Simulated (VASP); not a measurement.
## Pt: single point with PBE

Pt:

```
Pt
1.0
     5.57447    0.00001    0.01356
    -2.78722    4.82763   -0.01356
    -1.38799    0.80136    2.30930
Pt
4
Direct
  0.00000 0.50000 0.00000
  0.50000 0.50000 0.00000
  0.00000 0.00000 0.00000
  0.50000 0.00000 0.00000
```

- Program: VASP 6.6.1
- Task: single point
- Functional: PBE
- Potentials or basis: VASP PAW PBE potentials, release 64 (Pt)
- Cutoff: 500 eV
- k mesh: 9 × 9 × 15
- Occupations: gaussian, width 0.1 eV
- Spin: no spin polarisation

```json
{
 "Pressure": "0.8 GPa",
 "Band gap on the k mesh": "zero (bands 20 and 21 overlap by 1.45 eV)"
}
```

Stress tensor (GPa, compression positive):
```
 1.50 -0.01  0.00
-0.01  1.49  0.00
 0.00  0.00 -0.50
```

Levels at points of the mesh, in eV from the Fermi level:
```tsv
k point	band 17	band 18	band 19	band 20	band 21	band 22	band 23	band 24
(0.00, 0.00, 0.00)	-0.03	-0.03	-0.01	0.11	0.11	0.46	0.46	1.80
```

It took 10 min on 1 thread of Oxide Virtual Turin-like Processor, on a shared host, peak memory 0.47 GiB.

Caveat: spin-orbit coupling is left out, which moves the levels of the heavy elements.
